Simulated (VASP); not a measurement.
# Au (Fm-3m) in VASP: relaxation of cell and atoms with PBEsol

Aim: the relaxation of cell and atoms of Au with PBEsol.

Everything below comes from runs of VASP 6.6.1. Logs are shortened: lines on timing, memory, paths and dates and some standing lists are left out, and cuts for length are marked.

## Step 1: The cell of the first run

It takes space group Fm-3m (No. 225, cubic). Conventional cell: a = 4.080 Å, b = 4.080 Å, c = 4.080 Å, α = 90.00°, β = 90.00°, γ = 90.00°. Au (site symmetry m-3m) has 12 Au at 2.88 Å within 3.8 Å.

## Step 2: Relaxation of cell and atoms, PBEsol

INCAR reads:

```
PREC = Accurate
ENCUT = 500
EDIFF = 1E-7
ISMEAR = 0
SIGMA = 0.1
LREAL = False
LASPH = True
NELM = 120
ALGO = Normal
ISIF = 3
LWAVE = False
LCHARG = False
GGA = PS
IBRION = 2
NSW = 100
EDIFFG = -0.002
GGA_COMPAT = False
NELMIN = 4
```

KPOINTS reads:

```
regular mesh
0
Gamma
  18 18 18
```

POSCAR reads:

```
Au
1.0
    0.0000000000      2.0400000000      2.0400000000
    2.0400000000      0.0000000000      2.0400000000
    2.0400000000      2.0400000000      0.0000000000
Au
1
Direct
    0.0000000000      0.0000000000      0.0000000000
```

Potentials or basis: VASP PAW PBE potentials, release 64 (Au).

Started as:

```bash
$ cat potpaw_PBE.64/Au/POTCAR > POTCAR
$ mpirun -np 1 vasp_std > vasp.out
```

OUTCAR:

```text
PREC = Accurate
   ENCUT = 500
   EDIFF = 1E-7
   ISMEAR = 0
   LREAL = False
   LASPH = True
   NELM = 120
   ISIF = 3
   GGA = PS
   IBRION = 2
   NSW = 100
   EDIFFG = -0.002
   NELMIN = 4

 ion  position               nearest neighbor table
   1  0.000  0.000  0.000-

  LATTYP: Found a face centered cubic cell.
 ALAT       =     4.0800000000

  Lattice vectors:

 A1 = (   0.0000000000,   2.0400000000,   2.0400000000)
 A2 = (   2.0400000000,   0.0000000000,   2.0400000000)
 A3 = (   2.0400000000,   2.0400000000,   0.0000000000)

Analysis of symmetry for initial positions (statically):
=====================================================================
 Subroutine PRICEL returns:
 Original cell was already a primitive cell.

 Routine SETGRP: Setting up the symmetry group for a
 face centered cubic supercell.

 Subroutine GETGRP returns: Found 48 space group operations
 (whereof 48 operations were pure point group operations)
 out of a pool of 48 trial point group operations.

The static configuration has the point symmetry O_h .

Analysis of symmetry for dynamics (positions and initial velocities):
=====================================================================
 Subroutine PRICEL returns:
 Original cell was already a primitive cell.

 Routine SETGRP: Setting up the symmetry group for a
 face centered cubic supercell.

 Subroutine GETGRP returns: Found 48 space group operations
 (whereof 48 operations were pure point group operations)
 out of a pool of 48 trial point group operations.

The dynamic configuration has the point symmetry O_h .

 Subroutine INISYM returns: Found 48 space group operations
 (whereof 48 operations are pure point group operations),
 and found     1 'primitive' translations

----------------------------------------------------------------------------------------

                                     Primitive cell

  volume of cell :      16.9793

  direct lattice vectors                    reciprocal lattice vectors
     0.000000000  2.040000000  2.040000000    -0.245098039  0.245098039  0.245098039
     2.040000000  0.000000000  2.040000000     0.245098039 -0.245098039  0.245098039
     2.040000000  2.040000000  0.000000000     0.245098039  0.245098039 -0.245098039

  length of vectors
     2.884995667  2.884995667  2.884995667     0.424522257  0.424522257  0.424522257

  position of ions in fractional coordinates (direct lattice)
     0.000000000  0.000000000  0.000000000

  ion indices of the primitive-cell ions
[... 92 lines left out ...]
   IMIX   =      4    mixing-type and parameters
     AMIX     =   0.40;   BMIX     =  1.00
     AMIX_MAG =   1.60;   BMIX_MAG =  1.00
  volume/ion in A,a.u.               =      16.98       114.58
  Fermi-wavevector in a.u.,A,eV,Ry     =   1.416551  2.676893 27.301680  2.006617
  Thomas-Fermi vector in A             =   2.537874
   LORBIT       =      0    0 simple, 1 ext, 2 COOP (PROOUT), +10 PAW based schemes
   GGA     = PS    functional components
   LHFCALC =     F    Hartree Fock is set to
   AEXX    =    0.0000 exact exchange contribution
   IVDW    =     0    specifies the selected vdW correction
   LEPSILON=     F    determine dielectric tensor
   LRPA    =     F    only Hartree local field effects (RPA)
 conjugate gradient relaxation of ions
 non-spin polarized calculation
 Gauss-broadening in eV      SIGMA  =   0.10
  energy-cutoff  :      500.00
  volume of cell :       16.98
 maximum number of plane-waves:       444
 NGX is ok and might be reduce to    24

--------------------------------------- Ionic step        1  -------------------------------------------

 number of electron      11.0000000 magnetization

 Free energy of the ion-electron system (eV)
  ---------------------------------------------------
  ext. energy  EPLUGINS =         0.00000000
  ---------------------------------------------------
  free energy    TOTEN  =        -3.92506538 eV

  energy without entropy =       -3.92363670  energy(sigma->0) =       -3.92435104

------------------------ aborting loop because EDIFF is reached ----------------------------------------

  FORCE on cell =-STRESS in cart. coord.  units (eV):
  Direction    XX          YY          ZZ          XY          YZ          ZX
  --------------------------------------------------------------------------------------
  -------------------------------------------------------------------------------------
  Total        0.0205428      0.0205428      0.0205428      0.0000000     -0.0000000      0.0000000
  in kB        1.9384307      1.9384307      1.9384307      0.0000000     -0.0000000      0.0000000
  external PRESSURE =       1.9384307 kB  Pullay stress =       0.0000000 kB
[... 57 lines left out ...]
--------------------------------------- Ionic step        3  -------------------------------------------

 number of electron      11.0000000 magnetization

 Free energy of the ion-electron system (eV)
  ---------------------------------------------------
  ext. energy  EPLUGINS =         0.00000000
  ---------------------------------------------------
  free energy    TOTEN  =        -3.92507608 eV

  energy without entropy =       -3.92365012  energy(sigma->0) =       -3.92436310

 E-fermi :   9.2926     XC(G=0): -12.9000

 val. band max:        9.2896613320   @ k =   0.5000   0.1667   0.0556
 cond. band min:       9.2980922064   @ k =   0.5000   0.2778   0.1111
 fundamental gap:      0.0084308744
 Fermi energy:         9.2925759467

 k-point     1 :       0.0000    0.0000    0.0000
  band No.  band energies     occupation
      1      -0.6267      2.00000
      2       4.6306      2.00000
      3       4.6306      2.00000
      4       4.6306      2.00000
      5       6.1677      2.00000
      6       6.1677      2.00000
      7      23.8182      0.00000
      8      27.8277      0.00000
      9      27.8277      0.00000
[... 265 lines left out ...]
 k-point    24 :      -0.2222    0.0556    0.0000
  band No.  band energies     occupation
      1       1.1796      2.00000
      2       4.3515      2.00000
      3       4.9379      2.00000
      4       4.9773      2.00000
      5       6.0691      2.00000
      6       6.5552      2.00000
      7      20.8863      0.00000
      8      24.9115      0.00000
      9      27.8559      0.00000

 [... further k-points ...]

------------------------ aborting loop because EDIFF is reached ----------------------------------------

  FORCE on cell =-STRESS in cart. coord.  units (eV):
  Direction    XX          YY          ZZ          XY          YZ          ZX
  --------------------------------------------------------------------------------------
  -------------------------------------------------------------------------------------
  Total        0.0003321      0.0003321      0.0003321      0.0000000      0.0000000     -0.0000000
  in kB        0.0313037      0.0313037      0.0313037      0.0000000      0.0000000     -0.0000000
  external PRESSURE =       0.0313037 kB  Pullay stress =       0.0000000 kB
[... 16 lines left out ...]
  FREE ENERGIE OF THE ION-ELECTRON SYSTEM (eV)
  ---------------------------------------------------
  free  energy   TOTEN  =        -3.9250760813 eV

  energy  without entropy=       -3.9236501158  energy(sigma->0) =       -3.92436310

 reached required accuracy - stopping structural energy minimisation
```

OSZICAR:

```text
N       E                     dE             d eps       ncg     rms          rms(c)
DAV:   1     0.407143749204E+02    0.40714E+02   -0.57185E+03  3870   0.105E+03
DAV:   2    -0.388429452989E+01   -0.44599E+02   -0.41894E+02  3649   0.197E+02
DAV:   3    -0.426217371032E+01   -0.37788E+00   -0.37690E+00  4117   0.191E+01
DAV:   4    -0.426309464089E+01   -0.92093E-03   -0.92091E-03  3990   0.100E+00
[... 16 lines left out ...]
DAV:   1    -0.392552768442E+01   -0.48485E-03   -0.94326E-03  3573   0.109E+00    0.127E-01
DAV:   2    -0.392509320582E+01    0.43448E-03   -0.14676E-03  3540   0.372E-01    0.524E-02
DAV:   3    -0.392507493173E+01    0.18274E-04   -0.88265E-05  3621   0.869E-02    0.375E-02
DAV:   4    -0.392507607547E+01   -0.11437E-05   -0.33087E-06  3739   0.157E-02    0.873E-04
DAV:   5    -0.392507608135E+01   -0.58782E-08   -0.54136E-08  2615   0.240E-03
   3 F= -.39250761E+01 E0= -.39243631E+01  d E =-.106987E-04
```

CONTCAR:

```text
Au
   1.00000000000000
    -0.0000000000000000    2.0407197473860239    2.0407197473860239
     2.0407197473860239   -0.0000000000000000    2.0407197473860239
     2.0407197473860239    2.0407197473860239   -0.0000000000000000
  Au
     1
Direct
     0.0000000000000000    0.0000000000000000    0.0000000000000000

  0.00000000E+00  0.00000000E+00  0.00000000E+00
```

Wall time 34 s (1 thread of Intel Xeon 8481C, shared host); peak memory 0.17 GiB.

Results:

```yaml
Free_energy: -3.9251 eV
Relaxed_volume: 17.00 Å³/atom
Relaxed_cell: a = 2.886 Å, b = 2.886 Å, c = 2.886 Å, α = 60.00°, β = 60.00°, γ = 60.00°
Space_group_after_relaxing_to_0.1_Å: Fm-3m (No. 225)
Energy_gained_by_relaxing: 0.0 meV/atom
Ionic_steps: 3
Pressure_after_relaxing: 0.0 GPa
Band_gap_on_the_k_mesh: zero (an odd number of electrons rules out a gap without spin polarisation)
```

Final structure:
```cif
data_structure
_symmetry_space_group_name_H-M 'P 1'
_symmetry_Int_Tables_number 1
_cell_length_a 2.8860
_cell_length_b 2.8860
_cell_length_c 2.8860
_cell_angle_alpha 60.000
_cell_angle_beta 60.000
_cell_angle_gamma 60.000
_cell_volume 17.00
loop_
_atom_site_label
_atom_site_type_symbol
_atom_site_fract_x
_atom_site_fract_y
_atom_site_fract_z
_atom_site_occupancy
Au1 Au 0.00000 0.00000 0.00000 1
```

Levels at points of the mesh, in eV from the Fermi level:
```
           k point  band 2  band 3  band 4  band 5  band 6  band 7  band 8  band 9
(0.00, 0.00, 0.00)   -4.66   -4.66   -4.66   -3.12   -3.12   14.53   18.54   18.54
(0.50, 0.00, 0.00)   -4.70   -4.70   -1.92   -1.92   -1.01    3.10   13.97   17.14
(0.50, 0.50, 0.00)   -6.74   -1.96   -1.59   -1.59    0.98    5.79    9.99    9.99
```

Caveat: the PAW data sets were made with another functional, which shifts forces and pressure a little; spin-orbit coupling is left out, which moves the levels of the heavy elements.
